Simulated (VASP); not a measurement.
# Ca (Im-3m) in VASP: notebook

Runs on Ca. Level: r2SCAN. Tasks: single point.

Everything below comes from runs of VASP 6.6.1. Logs are shortened: lines on timing, memory, paths and dates and some standing lists are left out, and cuts for length are marked.

## (1) The cell of the first run

It takes space group Im-3m (No. 229, cubic). The conventional cell has a = 4.379 Å, b = 4.379 Å, c = 4.379 Å, α = 90.00°, β = 90.00°, γ = 90.00°. Within 5.0 Å of Ca (site symmetry m-3m) lie 14 Ca at 3.79 to 4.38 Å.

This isn't the form of Ca at room conditions, which is fcc.

## (2) Single point, r2SCAN (41.99 Å³/atom)

File POSCAR:

```
Ca
1.0
   -2.1895745903      2.1895745903      2.1895745903
    2.1895745903     -2.1895745903      2.1895745903
    2.1895745903      2.1895745903     -2.1895745903
Ca
1
Direct
    0.0000000000      0.0000000000      0.0000000000
```

File INCAR.step1:

```
PREC = Accurate ; ENCUT = 520
ISMEAR = 0 ; SIGMA = 0.1
LREAL = False ; LASPH = True
NELM = 100 ; NBANDS = 11
GGA = PE ; ALGO = Normal
EDIFF = 1E-4 ; LWAVE = True
LCHARG = False
```

File INCAR.step2:

```
PREC = Accurate ; ENCUT = 520
EDIFF = 1E-6 ; ISMEAR = 0
SIGMA = 0.1 ; LREAL = False
LASPH = True ; NELM = 100
ALGO = Normal ; ISIF = 2
LWAVE = False ; LCHARG = False
METAGGA = R2SCAN ; LMIXTAU = True
NBANDS = 11 ; ISTART = 1
```

File KPOINTS:

```
regular mesh
0
Gamma
  14 14 14
```

Potentials or basis: VASP PAW PBE potentials, release 64 (Ca_sv).

Run with:

```bash
$ cat potpaw_PBE.64/Ca_sv/POTCAR > POTCAR
$ cp INCAR.step1 INCAR
$ mpirun -np 1 vasp_std > vasp.out
$ cp INCAR.step2 INCAR
$ mpirun -np 1 vasp_std > vasp.out
```

OUTCAR:

```text
PREC = Accurate
   ENCUT = 520
   EDIFF = 1E-6
   ISMEAR = 0
   LREAL = False
   LASPH = True
   NELM = 100
   ISIF = 2
   METAGGA = R2SCAN
   ISTART = 1

 ion  position               nearest neighbor table
   1  0.000  0.000  0.000-

  LATTYP: Found a body centered cubic cell.
 ALAT       =     4.3791491806

  Lattice vectors:

 A1 = (  -2.1895745903,   2.1895745903,   2.1895745903)
 A2 = (   2.1895745903,  -2.1895745903,   2.1895745903)
 A3 = (   2.1895745903,   2.1895745903,  -2.1895745903)

Analysis of symmetry for initial positions (statically):
=====================================================================
 Subroutine PRICEL returns:
 Original cell was already a primitive cell.

 Routine SETGRP: Setting up the symmetry group for a
 body centered cubic supercell.

 Subroutine GETGRP returns: Found 48 space group operations
 (whereof 48 operations were pure point group operations)
 out of a pool of 48 trial point group operations.

The static configuration has the point symmetry O_h .

Analysis of symmetry for dynamics (positions and initial velocities):
=====================================================================
 Subroutine PRICEL returns:
 Original cell was already a primitive cell.

 Routine SETGRP: Setting up the symmetry group for a
 body centered cubic supercell.

 Subroutine GETGRP returns: Found 48 space group operations
 (whereof 48 operations were pure point group operations)
 out of a pool of 48 trial point group operations.

The dynamic configuration has the point symmetry O_h .

 Subroutine INISYM returns: Found 48 space group operations
 (whereof 48 operations are pure point group operations),
 and found     1 'primitive' translations

----------------------------------------------------------------------------------------

                                     Primitive cell

  volume of cell :      41.9894

  direct lattice vectors                    reciprocal lattice vectors
    -2.189574590  2.189574590  2.189574590     0.000000000  0.228354860  0.228354860
     2.189574590 -2.189574590  2.189574590     0.228354860  0.000000000  0.228354860
     2.189574590  2.189574590 -2.189574590     0.228354860  0.228354860  0.000000000

  length of vectors
     3.792454437  3.792454437  3.792454437     0.322942541  0.322942541  0.322942541

  position of ions in fractional coordinates (direct lattice)
     0.000000000  0.000000000  0.000000000

  ion indices of the primitive-cell ions
   primitive index   ion index
                 1           1

----------------------------------------------------------------------------------------

 KPOINTS: regular mesh

Automatic generation of k-mesh.
 Grid dimensions read from file:
 generate k-points for:   14   14   14

 Generating k-lattice:

  Cartesian coordinates                     Fractional coordinates (reciprocal lattice)
     0.000000000  0.016311061  0.016311061     0.071428571  0.000000000  0.000000000
     0.016311061  0.000000000  0.016311061     0.000000000  0.071428571  0.000000000
     0.016311061  0.016311061  0.000000000     0.000000000  0.000000000  0.071428571

  Length of vectors
     0.023067324  0.023067324  0.023067324

  Shift w.r.t. Gamma in fractional coordinates (k-lattice)
     0.000000000  0.000000000  0.000000000

 Subroutine IBZKPT returns following result:
 ===========================================

 Found    104 irreducible k-points:

 Following reciprocal coordinates:
            Coordinates               Weight
  0.000000  0.000000  0.000000      1.000000
  0.071429  0.000000  0.000000     12.000000
  0.142857  0.000000  0.000000     12.000000
  0.214286  0.000000  0.000000     12.000000
  0.285714  0.000000  0.000000     12.000000
  0.357143  0.000000  0.000000     12.000000
[... 16 lines left out ...]
  0.285714  0.285714  0.000000     24.000000
  0.357143  0.285714 -0.000000     24.000000
 [... further k-points ...]
   k-points           NKPTS =    104   k-points in BZ     NKDIM =    104   number of bands    NBANDS=     11
   number of dos      NEDOS =    301   number of ions     NIONS =      1
   total plane-waves  NPLWV =  21952
   dimension x,y,z NGX =    28 NGY =   28 NGZ =   28
   dimension x,y,z NGXF=    56 NGYF=   56 NGZF=   56
   ions per type =               1
   NGX,Y,Z   is equivalent  to a cutoff of  12.27, 12.27, 12.27 a.u.
   NGXF,Y,Z  is equivalent  to a cutoff of  24.55, 24.55, 24.55 a.u.
 SYSTEM =  unknown system
   PREC   = accura    normal or accurate (medium, high low for compatibility)
   ISTART =      1    job   : 0-new  1-cont  2-samecut
   ICHARG =      0    charge: 1-file 2-atom 10-const
   ISPIN  =      1    spin polarized calculation?
   LNONCOLLINEAR =      F non collinear calculations
   LSORBIT =      F    spin-orbit coupling
   LASPH  =      T    aspherical Exc in radial PAW
   ENCUT  =  520.0 eV  38.22 Ry    6.18 a.u.   7.05  7.05  7.05*2*pi/ulx,y,z
   NELM   =    100;   NELMIN=  2; NELMDL=  0     # of ELM steps
[... 27 lines left out ...]
   AEXX    =    0.0000 exact exchange contribution
   IVDW    =     0    specifies the selected vdW correction
   LEPSILON=     F    determine dielectric tensor
   LRPA    =     F    only Hartree local field effects (RPA)
 non-spin polarized calculation
 Gauss-broadening in eV      SIGMA  =   0.10
  energy-cutoff  :      520.00
  volume of cell :       41.99
 maximum number of plane-waves:      1157
   NGX = 15   NGY = 15   NGZ = 15

 number of electron      10.0000003 magnetization

 Free energy of the ion-electron system (eV)
  ---------------------------------------------------
  ext. energy  EPLUGINS =         0.00000000
  ---------------------------------------------------
  free energy    TOTEN  =        -7.01594108 eV

  energy without entropy =       -7.00833851  energy(sigma->0) =       -7.01213980

 E-fermi :   2.0678     XC(G=0):  -8.2343

 val. band max:        2.0590170637   @ k =  -0.4286   0.4286   0.4286
 cond. band min:       2.0812083426   @ k =   0.3571   0.1429   0.1429
 fundamental gap:      0.0221912789
 Fermi energy:         2.0678488892

 k-point     1 :       0.0000    0.0000    0.0000
  band No.  band energies     occupation
      1     -41.7535      2.00000
      2     -21.7790      2.00000
      3     -21.7789      2.00000
      4     -21.7789      2.00000
      5      -2.2736      2.00000
      6       4.7388      0.00000
      7       4.7388      0.00000
      8       4.7388      0.00000
      9       5.8394      0.00000
     10       5.8394      0.00000
     11      12.8588      0.00000

 k-point     2 :       0.0714    0.0000    0.0000
  band No.  band energies     occupation
      1     -41.7527      2.00000
      2     -21.7865      2.00000
      3     -21.7814      2.00000
      4     -21.7789      2.00000
      5      -2.1754      2.00000
      6       4.6739      0.00000
      7       4.6969      0.00000
      8       4.8121      0.00000
      9       5.7616      0.00000
     10       5.8401      0.00000
     11      12.7383      0.00000

 k-point     3 :       0.1429    0.0000    0.0000
  band No.  band energies     occupation
      1     -41.7505      2.00000
      2     -21.8078      2.00000
      3     -21.7883      2.00000
      4     -21.7789      2.00000
      5      -1.8856      2.00000
      6       4.5009      0.00000
      7       4.5098      0.00000
      8       5.0277      0.00000
      9       5.6371      0.00000
     10       5.8483      0.00000
     11      12.1830      0.00000

 k-point     4 :       0.2143    0.0000    0.0000
  band No.  band energies     occupation
      1     -41.7473      2.00000
      2     -21.8383      2.00000
      3     -21.7983      2.00000
      4     -21.7789      2.00000
      5      -1.4193      2.00000
      6       4.1144      0.00000
      7       4.2707      0.00000
      8       5.3723      0.00000
      9       5.6203      0.00000
     10       5.8781      0.00000
     11      11.1173      0.00000
[... 239 lines left out ...]
 k-point    22 :       0.3571    0.2143    0.0000
  band No.  band energies     occupation
      1     -41.7363      2.00000
      2     -21.9078      2.00000
      3     -21.8504      2.00000
      4     -21.7944      2.00000
      5       1.5411      2.00000
      6       2.2501      0.00997
      7       3.2703      0.00000
      8       5.7352      0.00000
      9       6.1051      0.00000
     10       7.2596      0.00000
     11       7.6276      0.00000

 k-point    23 :       0.2857    0.2857    0.0000
  band No.  band energies     occupation
      1     -41.7361      2.00000
      2     -21.8995      2.00000
      3     -21.8590      2.00000
      4     -21.7964      2.00000
      5       1.5160      2.00000
      6       2.5298      0.00000
      7       3.0501      0.00000
      8       5.8177      0.00000
      9       6.0366      0.00000
     10       7.3558      0.00000
     11       7.5441      0.00000

 k-point    24 :       0.3571    0.2857   -0.0000
  band No.  band energies     occupation
      1     -41.7356      2.00000
      2     -21.8935      2.00000
      3     -21.8703      2.00000
      4     -21.7972      2.00000
      5       2.1413      0.29866
      6       2.1475      0.25975
      7       2.8542      0.00000
      8       5.8794      0.00000
      9       6.0410      0.00000
     10       7.2644      0.00000
     11       7.6660      0.00000

 [... further k-points ...]
[... 5 lines left out ...]
  --------------------------------------------------------------------------------------
  -------------------------------------------------------------------------------------
  Total        0.1689753      0.1689753      0.1689753      0.0000000      0.0000000     -0.0000000
  in kB        6.4475475      6.4475475      6.4475475      0.0000000      0.0000000     -0.0000000
  external PRESSURE =       6.4475475 kB  Pullay stress =       0.0000000 kB

 VOLUME and BASIS-vectors are now :
 -----------------------------------------------------------------------------
  energy-cutoff  :      520.00
  volume of cell :       41.99
      direct lattice vectors                 reciprocal lattice vectors
    -2.189574590  2.189574590  2.189574590     0.000000000  0.228354860  0.228354860
     2.189574590 -2.189574590  2.189574590     0.228354860  0.000000000  0.228354860
     2.189574590  2.189574590 -2.189574590     0.228354860  0.228354860  0.000000000

 POSITION                                       TOTAL-FORCE (eV/Angst)
 -----------------------------------------------------------------------------------
      0.00000      0.00000      0.00000         0.000000      0.000000     -0.000000
 -----------------------------------------------------------------------------------
    total drift:                               -0.000000     -0.000000     -0.000000

  FREE ENERGIE OF THE ION-ELECTRON SYSTEM (eV)
  ---------------------------------------------------
  free  energy   TOTEN  =        -7.0159410846 eV

  energy  without entropy=       -7.0083385119  energy(sigma->0) =       -7.01213980
```

Run time: 69 s. Hardware: 1 thread of Intel Xeon 8481C, shared host; peak memory 0.2 GiB.

Results:

```yaml
Free_energy: -7.0159 eV
Pressure: 0.6 GPa
Band_gap_on_the_k_mesh: zero (bands 5 and 6 overlap by 0.39 eV)
```

Caveat: the PAW data sets were made with another functional, which shifts forces and pressure a little.

## (3) Single point, r2SCAN

This run uses another cell than the first one, of 44.96 Å³/atom.

File POSCAR:

```
Ca
1.0
   -2.2400000000      2.2400000000      2.2400000000
    2.2400000000     -2.2400000000      2.2400000000
    2.2400000000      2.2400000000     -2.2400000000
Ca
1
Direct
    0.0000000000      0.0000000000      0.0000000000
```

File INCAR.step1:

```
PREC = Accurate
ENCUT = 520
ISMEAR = 0
SIGMA = 0.1
LREAL = F
LASPH = T
NELM = 80
NBANDS = 11
GGA = PE
ALGO = Normal
EDIFF = 1E-4
LWAVE = T
LCHARG = F
```

File INCAR.step2:

```
PREC = Accurate
ENCUT = 520
EDIFF = 1E-6
ISMEAR = 0
SIGMA = 0.1
LREAL = F
LASPH = T
NELM = 80
ALGO = Normal
ISIF = 2
LWAVE = F
LCHARG = F
METAGGA = R2SCAN
LMIXTAU = T
NBANDS = 11
ISTART = 1
```

File KPOINTS:

```
Automatic mesh
0
Gamma
  6 6 6
```

Potentials or basis: VASP PAW PBE potentials, release 64 (Ca_sv).

Run with:

```bash
$ cat potpaw_PBE.64/Ca_sv/POTCAR > POTCAR
$ cp INCAR.step1 INCAR
$ mpirun -np 1 vasp_std > vasp.out
$ cp INCAR.step2 INCAR
$ mpirun -np 1 vasp_std > vasp.out
```

Wall time 59 s (1 thread of Oxide Virtual Turin-like, shared host); peak memory 0.13 GiB.

It converged, with:

```
Free energy            : -7.0166 eV
Pressure               : -0.5 GPa
Band gap on the k mesh : zero (bands 5 and 6 overlap by 0.39 eV)
```

Levels at points of the mesh, in eV from the Fermi level:
```csv
k point,band 1,band 2,band 3,band 4,band 5,band 6,band 7,band 8,band 9,band 10
"(0.00, 0.00, 0.00)",-44.02,-24.05,-24.05,-24.05,-4.23,2.55,2.55,2.55,3.58,3.58
"(0.50, 0.00, 0.00)",-44.01,-24.17,-24.09,-24.05,-0.85,-0.20,1.56,3.48,3.85,4.57
"(0.50, 0.50, 0.50)",-44.00,-24.14,-24.14,-24.14,0.18,0.18,3.90,3.90,3.90,4.36
```

Caveat: the PAW data sets were made with another functional, which shifts forces and pressure a little.

## (4) Single point, r2SCAN (40.69 Å³/atom)

This run uses another cell than the first one, of 40.69 Å³/atom.

File POSCAR:

```
Ca
1.0
   -2.1667648629      2.1667648629      2.1667648629
    2.1667648629     -2.1667648629      2.1667648629
    2.1667648629      2.1667648629     -2.1667648629
Ca
1
Direct
    0.0000000000      0.0000000000      0.0000000000
```

File INCAR.step1:

```
ALGO     = Normal         # electronic algorithm
EDIFF    = 1E-4           # SCF threshold, eV
ENCUT    = 520            # plane-wave cutoff, eV
GGA      = PE             # functional
ISMEAR   = 0              # smearing method
LASPH    = True           # aspherical terms in the spheres
LCHARG   = False          # write CHGCAR
LREAL    = False          # projectors in reciprocal space
LWAVE    = True           # write WAVECAR
NBANDS   = 11             # bands
NELM     = 80             # most SCF steps
PREC     = Accurate       # precision mode
SIGMA    = 0.1            # smearing width, eV
```

File INCAR.step2:

```
ALGO     = Normal         # electronic algorithm
EDIFF    = 1E-6           # SCF threshold, eV
ENCUT    = 520            # plane-wave cutoff, eV
ISIF     = 2              # what is computed and relaxed
ISMEAR   = 0              # smearing method
ISTART   = 1            
LASPH    = True           # aspherical terms in the spheres
LCHARG   = False          # write CHGCAR
LMIXTAU  = True         
LREAL    = False          # projectors in reciprocal space
LWAVE    = False          # write WAVECAR
METAGGA  = R2SCAN         # meta-GGA
NBANDS   = 11             # bands
NELM     = 80             # most SCF steps
PREC     = Accurate       # precision mode
SIGMA    = 0.1            # smearing width, eV
```

File KPOINTS:

```
k-points
0
Gamma
  14 14 14
```

Run with:

```bash
$ cat potpaw_PBE.64/Ca_sv/POTCAR > POTCAR
$ cp INCAR.step1 INCAR
$ mpirun -np 1 vasp_std > vasp.out
$ cp INCAR.step2 INCAR
$ mpirun -np 1 vasp_std > vasp.out
```

Run time: 4.2 min. Hardware: 1 thread of Oxide Virtual Turin-like, shared host; peak memory 0.16 GiB.

It converged, with:

* Free energy: -7.0079 eV
* Pressure: 1.3 GPa
* Band gap on the k mesh: zero (bands 5 and 6 overlap by 0.37 eV)

Levels at points of the mesh, in eV from the Fermi level:
| k point | band 2 | band 3 | band 4 | band 5 | band 6 | band 7 | band 8 | band 9 |
| --- | --- | --- | --- | --- | --- | --- | --- | --- |
| (0.00, 0.00, 0.00) | -23.76 | -23.76 | -23.76 | -4.40 | 2.72 | 2.72 | 2.72 | 3.85 |
| (0.50, 0.00, 0.00) | -23.93 | -23.82 | -23.76 | -0.89 | -0.10 | 1.62 | 3.77 | 4.17 |
| (0.50, 0.50, 0.50) | -23.88 | -23.88 | -23.88 | 0.08 | 0.08 | 4.34 | 4.34 | 4.34 |

Caveat: the PAW data sets were made with another functional, which shifts forces and pressure a little.

## (5) Single point, r2SCAN (41.99 Å³/atom)

File POSCAR:

```
Ca
1.0
   -2.1895745903      2.1895745903      2.1895745903
    2.1895745903     -2.1895745903      2.1895745903
    2.1895745903      2.1895745903     -2.1895745903
Ca
1
Direct
    0.0000000000      0.0000000000      0.0000000000
```

File INCAR.step1:

```
PREC = Accurate ; ENCUT = 520
ISMEAR = 0 ; SIGMA = 0.1
LREAL = False ; LASPH = True
NELM = 100 ; NBANDS = 11
GGA = PE ; ALGO = Normal
EDIFF = 1E-4 ; LWAVE = True
LCHARG = False
```

File INCAR.step2:

```
PREC = Accurate ; ENCUT = 520
EDIFF = 1E-6 ; ISMEAR = 0
SIGMA = 0.1 ; LREAL = False
LASPH = True ; NELM = 100
ALGO = Normal ; ISIF = 2
LWAVE = False ; LCHARG = False
METAGGA = R2SCAN ; LMIXTAU = True
NBANDS = 11 ; ISTART = 1
```

File KPOINTS:

```
regular mesh
0
Gamma
  14 14 14
```

Run with:

```bash
$ cat potpaw_PBE.64/Ca_sv/POTCAR > POTCAR
$ cp INCAR.step1 INCAR
$ mpirun -np 1 vasp_std > vasp.out
$ cp INCAR.step2 INCAR
$ mpirun -np 1 vasp_std > vasp.out
```

Run time: 3.9 min. Hardware: 1 thread of Oxide Virtual Turin-like, shared host; peak memory 0.15 GiB.

Results (log left out):

* Free energy: -7.0159 eV
* Pressure: 0.6 GPa
* Band gap on the k mesh: zero (bands 5 and 6 overlap by 0.39 eV)

Levels at points of the mesh, in eV from the Fermi level:
```tsv
k point	band 2	band 3	band 4	band 5	band 6	band 7	band 8	band 9
(0.00, 0.00, 0.00)	-23.85	-23.85	-23.85	-4.34	2.67	2.67	2.67	3.77
(0.50, 0.00, 0.00)	-24.00	-23.90	-23.85	-0.87	-0.13	1.61	3.69	4.07
(0.50, 0.50, 0.50)	-23.95	-23.95	-23.95	0.12	0.12	4.20	4.20	4.20
```

Caveat: the PAW data sets were made with another functional, which shifts forces and pressure a little.

## (6) Single point, r2SCAN

This run uses another cell than the first one, of 43.29 Å³/atom.

File POSCAR:

```
Ca
1.0
   -2.2119187314      2.2119187314      2.2119187314
    2.2119187314     -2.2119187314      2.2119187314
    2.2119187314      2.2119187314     -2.2119187314
Ca
1
Direct
    0.0000000000      0.0000000000      0.0000000000
```

File INCAR.step1:

```
SYSTEM = Ca
PREC = Accurate
ENCUT = 520
ISMEAR = 0
SIGMA = 0.1
LREAL = .False.
LASPH = .True.
NELM = 80
NBANDS = 11
GGA = PE
ALGO = Normal
EDIFF = 1E-4
LWAVE = .True.
LCHARG = .False.
```

File INCAR.step2:

```
SYSTEM = Ca
PREC = Accurate
ENCUT = 520
EDIFF = 1E-6
ISMEAR = 0
SIGMA = 0.1
LREAL = .False.
LASPH = .True.
NELM = 80
ALGO = Normal
ISIF = 2
LWAVE = .False.
LCHARG = .False.
METAGGA = R2SCAN
LMIXTAU = .True.
NBANDS = 11
ISTART = 1
```

File KPOINTS:

```
Automatic mesh
0
Gamma
  14 14 14
  0 0 0
```

Potentials or basis: VASP PAW PBE potentials, release 64 (Ca_sv).

Run with:

```bash
$ cat potpaw_PBE.64/Ca_sv/POTCAR > POTCAR
$ cp INCAR.step1 INCAR
$ mpirun -np 1 vasp_std > vasp.out
$ cp INCAR.step2 INCAR
$ mpirun -np 1 vasp_std > vasp.out
```

Run time: 2.8 min. Hardware: 1 thread of Oxide Virtual Turin-like, shared host; peak memory 0.16 GiB.

Results (log left out):

| Property | Result |
| --- | --- |
| Free energy | -7.0192 eV |
| Pressure | 0.1 GPa |
| Band gap on the k mesh | zero (bands 5 and 6 overlap by 0.41 eV) |

Levels at points of the mesh, in eV from the Fermi level:
| k point | band 2 | band 3 | band 4 | band 5 | band 6 | band 7 | band 8 | band 9 |
| --- | --- | --- | --- | --- | --- | --- | --- | --- |
| (0.00, 0.00, 0.00) | -23.92 | -23.92 | -23.92 | -4.28 | 2.63 | 2.63 | 2.63 | 3.70 |
| (0.50, 0.00, 0.00) | -24.06 | -23.97 | -23.92 | -0.85 | -0.16 | 1.60 | 3.61 | 3.98 |
| (0.50, 0.50, 0.50) | -24.02 | -24.02 | -24.02 | 0.16 | 0.16 | 4.08 | 4.08 | 4.08 |

Caveat: the PAW data sets were made with another functional, which shifts forces and pressure a little.

## (7) The runs side by side

```tsv
cell	k mesh	gap on the mesh (eV)	pressure (GPa)
a = 3.792 Å, angles 109.5°, 1 atom	14 × 14 × 14	none	0.6
a = 3.880 Å, angles 109.5°, 1 atom	6 × 6 × 6	none	-0.5
a = 3.753 Å, angles 109.5°, 1 atom	14 × 14 × 14	none	1.3
a = 3.831 Å, angles 109.5°, 1 atom	14 × 14 × 14	none	0.1
```

Alike in all rows: task single point; level r2SCAN; potentials or basis VASP PAW PBE potentials, release 64 (Ca_sv); no spin polarisation; cutoff (eV) 520; smearing gaussian 0.1 eV.

Caveats: the PAW data sets were made with another functional, which shifts forces and pressure a little.

Total energies depend on the potentials used, so only differences within one code and one set of settings carry meaning.

The gap in the log of VASP goes by the Fermi energy; the results here count the filled bands.